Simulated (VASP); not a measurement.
# Sb (Pm-3m) in VASP: further runs

Sb is run at these levels: PBE; tasks: electric field gradients.

Program: VASP 6.6.1. These are calculated values, not measurements. Logs are shortened: lines on timing, memory, paths and dates and some standing lists are left out, and cuts for length are marked.

### 1 The cell of the first run

It takes space group Pm-3m (No. 221, cubic). The conventional cell has a = 3.138 Å, b = 3.138 Å, c = 3.138 Å, α = 90.00°, β = 90.00°, γ = 90.00°. Within 4.1 Å of Sb (site symmetry m-3m) lie 6 Sb at 3.14 Å.

### 2 Electric field gradients, PBE (volume scaled by 1.03)

Input file INCAR:

```
PREC = Accurate ; ENCUT = 520
EDIFF = 1E-8 ; ISMEAR = -1
SIGMA = 0.05 ; LREAL = False
LASPH = True ; NELM = 100
ALGO = Normal ; ISIF = 2
LWAVE = False ; LCHARG = False
GGA = PE ; LEFG = True
NBANDS = 8
```

Input file KPOINTS:

```
regular mesh
0
Gamma
  13 13 13
```

Input file POSCAR:

```
Sb
1.0
    3.1379249248      0.0000000000      0.0000000000
    0.0000000000      3.1379249248      0.0000000000
    0.0000000000      0.0000000000      3.1379249248
Sb
1
Direct
    0.0000000000      0.0000000000      0.0000000000
```

Potentials or basis: VASP PAW PBE potentials, release 64 (Sb).

The run is started by

```console
cat potpaw_PBE.64/Sb/POTCAR > POTCAR
mpirun -np 1 vasp_std > vasp.out
```

OUTCAR:

```text
PREC = Accurate
   ENCUT = 520
   EDIFF = 1E-8
   ISMEAR = -1
   LREAL = False
   LASPH = True
   NELM = 100
   ISIF = 2
   GGA = PE

 ion  position               nearest neighbor table
   1  0.000  0.000  0.000-

  LATTYP: Found a simple cubic cell.
 ALAT       =     3.1379249248

  Lattice vectors:

 A1 = (   3.1379249248,   0.0000000000,   0.0000000000)
 A2 = (   0.0000000000,   3.1379249248,   0.0000000000)
 A3 = (   0.0000000000,   0.0000000000,   3.1379249248)

Analysis of symmetry for initial positions (statically):
=====================================================================
 Subroutine PRICEL returns:
 Original cell was already a primitive cell.

 Routine SETGRP: Setting up the symmetry group for a
 simple cubic supercell.

 Subroutine GETGRP returns: Found 48 space group operations
 (whereof 48 operations were pure point group operations)
 out of a pool of 48 trial point group operations.

The static configuration has the point symmetry O_h .

Analysis of symmetry for dynamics (positions and initial velocities):
=====================================================================
 Subroutine PRICEL returns:
 Original cell was already a primitive cell.

 Routine SETGRP: Setting up the symmetry group for a
 simple cubic supercell.

 Subroutine GETGRP returns: Found 48 space group operations
 (whereof 48 operations were pure point group operations)
 out of a pool of 48 trial point group operations.

The dynamic configuration has the point symmetry O_h .

 Subroutine INISYM returns: Found 48 space group operations
 (whereof 48 operations are pure point group operations),
 and found     1 'primitive' translations

----------------------------------------------------------------------------------------

                                     Primitive cell

  volume of cell :      30.8978

  direct lattice vectors                    reciprocal lattice vectors
     3.137924925  0.000000000  0.000000000     0.318681939  0.000000000  0.000000000
     0.000000000  3.137924925  0.000000000     0.000000000  0.318681939  0.000000000
     0.000000000  0.000000000  3.137924925     0.000000000  0.000000000  0.318681939

  length of vectors
     3.137924925  3.137924925  3.137924925     0.318681939  0.318681939  0.318681939

  position of ions in fractional coordinates (direct lattice)
     0.000000000  0.000000000  0.000000000

  ion indices of the primitive-cell ions
   primitive index   ion index
                 1           1

----------------------------------------------------------------------------------------

 KPOINTS: regular mesh

Automatic generation of k-mesh.
 Grid dimensions read from file:
 generate k-points for:   13   13   13

 Generating k-lattice:

  Cartesian coordinates                     Fractional coordinates (reciprocal lattice)
     0.024513995  0.000000000  0.000000000     0.076923077  0.000000000  0.000000000
     0.000000000  0.024513995  0.000000000     0.000000000  0.076923077  0.000000000
     0.000000000  0.000000000  0.024513995     0.000000000  0.000000000  0.076923077

  Length of vectors
     0.024513995  0.024513995  0.024513995

  Shift w.r.t. Gamma in fractional coordinates (k-lattice)
     0.000000000  0.000000000  0.000000000

 Subroutine IBZKPT returns following result:
 ===========================================

 Found     84 irreducible k-points:

 Following reciprocal coordinates:
            Coordinates               Weight
  0.000000  0.000000  0.000000      1.000000
  0.076923  0.000000  0.000000      6.000000
  0.153846  0.000000  0.000000      6.000000
  0.230769  0.000000  0.000000      6.000000
  0.307692  0.000000  0.000000      6.000000
  0.384615  0.000000  0.000000      6.000000
[... 16 lines left out ...]
  0.307692  0.307692  0.000000     12.000000
  0.384615  0.307692  0.000000     24.000000
 [... further k-points ...]
   k-points           NKPTS =     84   k-points in BZ     NKDIM =     84   number of bands    NBANDS=      8
   number of dos      NEDOS =    301   number of ions     NIONS =      1
   total plane-waves  NPLWV =  13824
   dimension x,y,z NGX =    24 NGY =   24 NGZ =   24
   dimension x,y,z NGXF=    48 NGYF=   48 NGZF=   48
   ions per type =               1
   NGX,Y,Z   is equivalent  to a cutoff of  12.72, 12.72, 12.72 a.u.
   NGXF,Y,Z  is equivalent  to a cutoff of  25.43, 25.43, 25.43 a.u.
 SYSTEM =  unknown system
   PREC   = accura    normal or accurate (medium, high low for compatibility)
   ISTART =      0    job   : 0-new  1-cont  2-samecut
   ICHARG =      2    charge: 1-file 2-atom 10-const
   ISPIN  =      1    spin polarized calculation?
   LNONCOLLINEAR =      F non collinear calculations
   LSORBIT =      F    spin-orbit coupling
   LASPH  =      T    aspherical Exc in radial PAW
   ENCUT  =  520.0 eV  38.22 Ry    6.18 a.u.   5.83  5.83  5.83*2*pi/ulx,y,z
   NELM   =    100;   NELMIN=  2; NELMDL= -5     # of ELM steps
   EDIFF  = 0.1E-07   stopping-criterion for ELM
   LREAL  =      F    real-space projection
   EDIFFG = 0.1E-06   stopping-criterion for IOM
   NSW    =      0    number of steps for IOM
   IBRION =     -1    ionic relax: 0-MD 1-quasi-New 2-CG
   NFREE  =      0    steps in history (QN), initial steepest desc. (CG)
   ISIF   =      2    stress and relaxation
   ISYM   =      2    0-nonsym 1-usesym 2-fastsym
   POTIM  = 0.5000    time-step for ionic-motion
   TEBEG  =    0.0;   TEEND  =   0.0 temperature during run
   PSTRESS=    0.0 pullay stress
   NELECT =       5.0000    total number of electrons
   NUPDOWN=      -1.0000    fix difference up-down
   EMIN   =  10.00;   EMAX   =-10.00  energy-range for DOS
   EFERMI =   0.00;   METHOD = LEGACY
   ISMEAR =    -1;   SIGMA  =   0.05  broadening in eV -4-tet -1-fermi 0-gaus
   EFERMI_NEDOS =   21; number of points for ismear=-14 and -15
   IALGO  =     38    algorithm
   IMIX   =      4    mixing-type and parameters
     AMIX     =   0.40;   BMIX     =  1.00
     AMIX_MAG =   1.60;   BMIX_MAG =  1.00
  volume/ion in A,a.u.               =      30.90       208.51
  Fermi-wavevector in a.u.,A,eV,Ry     =   0.892118  1.685858 10.828529  0.795874
  Thomas-Fermi vector in A             =   2.014026
   LORBIT       =      0    0 simple, 1 ext, 2 COOP (PROOUT), +10 PAW based schemes
   GGA     = PE    functional components
   LHFCALC =     F    Hartree Fock is set to
   AEXX    =    0.0000 exact exchange contribution
   IVDW    =     0    specifies the selected vdW correction
   LEPSILON=     F    determine dielectric tensor
   LRPA    =     F    only Hartree local field effects (RPA)
 non-spin polarized calculation
  energy-cutoff  :      520.00
  volume of cell :       30.90
 maximum number of plane-waves:       851
 NGX is ok and might be reduce to    24
   NGX = 11   NGY = 11   NGZ = 11

 number of electron       5.0000000 magnetization

 Free energy of the ion-electron system (eV)
  ---------------------------------------------------
  ext. energy  EPLUGINS =         0.00000000
  ---------------------------------------------------
  free energy    TOTEN  =        -4.10202322 eV

  energy without entropy =       -4.09909773  energy(sigma->0) =       -4.10056048

 E-fermi :   6.7601     XC(G=0):  -9.4756

 val. band max:        6.7357571598   @ k =   0.3077   0.2308   0.1538
 cond. band min:       6.8131084748   @ k =   0.3846   0.3077   0.3077
 fundamental gap:      0.0773513151
 Fermi energy:         6.7601473777

 k-point     1 :       0.0000    0.0000    0.0000
  band No.  band energies     occupation
      1      -5.4229      2.00000
      2       9.8760      0.00000
      3       9.8760      0.00000
      4       9.8760      0.00000
      5      13.5851      0.00000
      6      13.5851      0.00000
      7      14.7479      0.00000
      8      24.1323      0.00000

 k-point     2 :       0.0769    0.0000    0.0000
  band No.  band energies     occupation
      1      -5.3403      2.00000
      2       8.8554      0.00000
      3       9.9566      0.00000
      4       9.9566      0.00000
      5      13.6519      0.00000
      6      14.1588      0.00000
      7      15.3839      0.00000
      8      23.3559      0.00000

 k-point     3 :       0.1538    0.0000    0.0000
  band No.  band energies     occupation
      1      -5.0954      2.00000
      2       7.0515      0.00587
      3      10.1913      0.00000
      4      10.1913      0.00000
      5      13.8509      0.00000
      6      14.5656      0.00000
      7      17.3314      0.00000
      8      22.0675      0.00000

 k-point     4 :       0.2308    0.0000    0.0000
  band No.  band energies     occupation
      1      -4.6997      2.00000
      2       5.2399      2.00000
      3      10.5560      0.00000
      4      10.5560      0.00000
      5      14.1766      0.00000
      6      14.9707      0.00000
      7      19.5373      0.00000
      8      20.7668      0.00000

 k-point     5 :       0.3077    0.0000    0.0000
  band No.  band energies     occupation
      1      -4.1824      2.00000
      2       3.6084      2.00000
      3      11.0020      0.00000
      4      11.0020      0.00000
      5      14.6133      0.00000
      6      15.5041      0.00000
      7      19.5870      0.00000
      8      19.5870      0.00000
[... 177 lines left out ...]
 k-point    22 :       0.4615    0.2308    0.0000
  band No.  band energies     occupation
      1      -2.4573      2.00000
      2       2.1505      2.00000
      3       7.2719      0.00007
      4      12.3994      0.00000
      5      12.4211      0.00000
      6      17.0098      0.00000
      7      18.5894      0.00000
      8      18.6660      0.00000

 k-point    23 :       0.3077    0.3077    0.0000
  band No.  band energies     occupation
      1      -2.9311      2.00000
      2       4.5837      2.00000
      3       4.9736      2.00000
      4      12.1392      0.00000
      5      12.7528      0.00000
      6      16.2927      0.00000
      7      20.4059      0.00000
      8      20.6024      0.00000

 k-point    24 :       0.3846    0.3077    0.0000
  band No.  band energies     occupation
      1      -2.3570      2.00000
      2       3.4227      2.00000
      3       5.2864      2.00000
      4      11.6262      0.00000
      5      12.5807      0.00000
      6      16.8942      0.00000
      7      19.5931      0.00000
      8      19.9797      0.00000

 [... further k-points ...]

------------------------ aborting loop because EDIFF is reached ----------------------------------------

  FORCE on cell =-STRESS in cart. coord.  units (eV):
  Direction    XX          YY          ZZ          XY          YZ          ZX
  --------------------------------------------------------------------------------------
  -------------------------------------------------------------------------------------
  Total       -0.3039260     -0.3039260     -0.3039260     -0.0000000     -0.0000000     -0.0000000
  in kB      -15.7598007    -15.7598007    -15.7598007     -0.0000000     -0.0000000     -0.0000000
  external PRESSURE =     -15.7598007 kB  Pullay stress =       0.0000000 kB

 VOLUME and BASIS-vectors are now :
 -----------------------------------------------------------------------------
  energy-cutoff  :      520.00
  volume of cell :       30.90
      direct lattice vectors                 reciprocal lattice vectors
     3.137924925  0.000000000  0.000000000     0.318681939  0.000000000  0.000000000
     0.000000000  3.137924925  0.000000000     0.000000000  0.318681939  0.000000000
     0.000000000  0.000000000  3.137924925     0.000000000  0.000000000  0.318681939

 POSITION                                       TOTAL-FORCE (eV/Angst)
 -----------------------------------------------------------------------------------
      0.00000      0.00000      0.00000         0.000000      0.000000      0.000000
 -----------------------------------------------------------------------------------
    total drift:                               -0.000000      0.000000      0.000000

  FREE ENERGIE OF THE ION-ELECTRON SYSTEM (eV)
  ---------------------------------------------------
  free  energy   TOTEN  =        -4.1020232237 eV

  energy  without entropy=       -4.0990977290  energy(sigma->0) =       -4.10056048

 Electric field gradients (V/A^2)
---------------------------------------------------------------------
 ion       V_xx      V_yy      V_zz      V_xy      V_xz      V_yz
---------------------------------------------------------------------
   1       0.000     0.000     0.000    -0.000    -0.000     0.000
---------------------------------------------------------------------

 Electric field gradients after diagonalization (V/A^2)
 (convention: |V_zz| > |V_xx| > |V_yy|)
----------------------------------------------------------------------
 ion       V_xx      V_yy      V_zz     asymmetry (V_yy - V_xx)/ V_zz
----------------------------------------------------------------------
   1       0.000     0.000     0.000      -0.498
----------------------------------------------------------------------

           NMR quadrupolar parameters

 Cq : quadrupolar parameter    Cq=e*Q*V_zz/h
 eta: asymmetry parameters     (V_yy - V_xx)/ V_zz
 Q  : nuclear electric quadrupole moment in mb (millibarn)
----------------------------------------------------------------------
 ion       Cq(MHz)       eta       Q (mb)
----------------------------------------------------------------------
   1       0.000      -0.498       1.000
----------------------------------------------------------------------
```

Wall time 4.8 s (1 thread of Intel Xeon 6975P-C (Granite Rapids), shared host); peak memory 0.14 GiB.

Results:

| Quantity | Value |
| --- | --- |
| Free energy | -4.1020 eV |
| Pressure | -1.6 GPa |

Caveat: without QUAD_EFG the Cq values of the log hold for a quadrupole moment of 1 mb, not for the nuclei; spin-orbit coupling is left out, which moves the levels of the heavy elements.

[end of part 1 of 2]
